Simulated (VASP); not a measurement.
Input of a VASP 6.6.1 run:

The input INCAR:

```
PREC     = Accurate       # precision mode
ENCUT    = 520            # plane-wave cutoff, eV
EDIFF    = 1E-6           # SCF threshold, eV
ISMEAR   = 0              # smearing method
SIGMA    = 0.15           # smearing width, eV
LREAL    = False          # projectors in reciprocal space
LASPH    = True           # aspherical terms in the spheres
NELM     = 80             # most SCF steps
ALGO     = Normal         # electronic algorithm
ISIF     = 2              # what is computed and relaxed
LWAVE    = False          # write WAVECAR
LCHARG   = False          # write CHGCAR
GGA      = PE             # functional
NBANDS   = 16             # bands
```

The input KPOINTS:

```
Automatic mesh
0
Gamma
  22 12 22
```

File POSCAR:

```
GaAs
1.0
    2.6990449059      0.0000000000      0.0000000000
    0.0000000000      5.5038433096      0.0000000000
    0.0000000000      0.0000000000      2.7443774879
Ga As
1 1
Direct
    0.0000000000      0.5000000000      0.8247705927
    0.0000000000      0.0000000000      0.8252294073
```

Potentials or basis: VASP PAW PBE potentials, release 64 (Ga_d, As).

Launch:

```console
$ cat potpaw_PBE.64/Ga_d/POTCAR potpaw_PBE.64/As/POTCAR > POTCAR
$ mpirun -np 1 vasp_std > vasp.out
```

Q: What does it give for the pressure?

A: -0.4 GPa.

Q: Predict the band gap on the k mesh.

A: Zero (bands 9 and 10 overlap by 6.78 eV).

Stress tensor (GPa, compression positive):
```
 1.25  0.00  0.00
 0.00 -1.25  0.00
 0.00  0.00 -1.32
```

Caveat: the cell differs from its parent crystal (strain +0.0100 x Voigt [0, 1, 0, 0, 0, 0]).

The PBE single point behind this (2 atoms in its input) needed 3 min on one MPI rank of Intel Xeon 6975P-C (Granite Rapids). The host was shared with other jobs, which can slow a run.
